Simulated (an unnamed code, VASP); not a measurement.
# MoSe: VASP beside the unnamed code

```
Mo Se
1.0
     0.00000    2.81244    2.81244
     2.81244    0.00000    2.81244
     2.81244    2.81244    0.00000
Mo Se
1 1
Direct
  0.00000 0.00000 0.00000
  0.25000 0.25000 0.25000
```

Alike in both runs: task single point; functional r2SCAN; k mesh 10 × 10 × 10; occupations gaussian, width 0.05 eV; collinear spin.

|  | VASP | unnamed code |
| --- | --- | --- |
| version | VASP 6.6.1 | unnamed code |
| potentials or method | VASP PAW PBE potentials, release 64 (Mo_sv, Se) | scalar-relativistic, plane waves, PAW |
| plane-wave cutoff (eV) | 520 | 500 |
| valence electrons in the cell | 20 | 30 |

|  | VASP | unnamed code | unnamed code less VASP |
| --- | --- | --- | --- |
| gap on the k mesh at the Fermi level (eV) | none | none | - |
| pressure (GPa) | 2.4 | 2.3 | -0.14 |
| net moment per atom (μB) | 0.64 | 0.64 | 0.000 |
| size of the moment on the site where the two differ most (μB) | 1.17 | 0.92 | -0.250 |

VASP's potentials were made for PBE, not for r2SCAN. Site moments also hang on the region over which each program counts them. A gap of «none» marks a metal or a gap that the smearing closes. The functional is the same, so the differences come from potentials, cutoffs and numerics. VASP's potentials hold 20 valence electrons a cell and the unnamed code's 30, so a difference there can come from the potentials and not from the codes. The unnamed code's warnings: stability check not made.

How long it took:

- unnamed code: 14 s of wall time on 2 threads of an Arm Neoverse V2, started by `dft run input.yaml --threads 2 --pin off --max-ram 2662MiB --backend cpu --events-out ev --progress --plain --runs-dir out`.

Each run was timed once on a shared host, so it is rough. A time includes anything else that the run computed. The unnamed code was a development build.
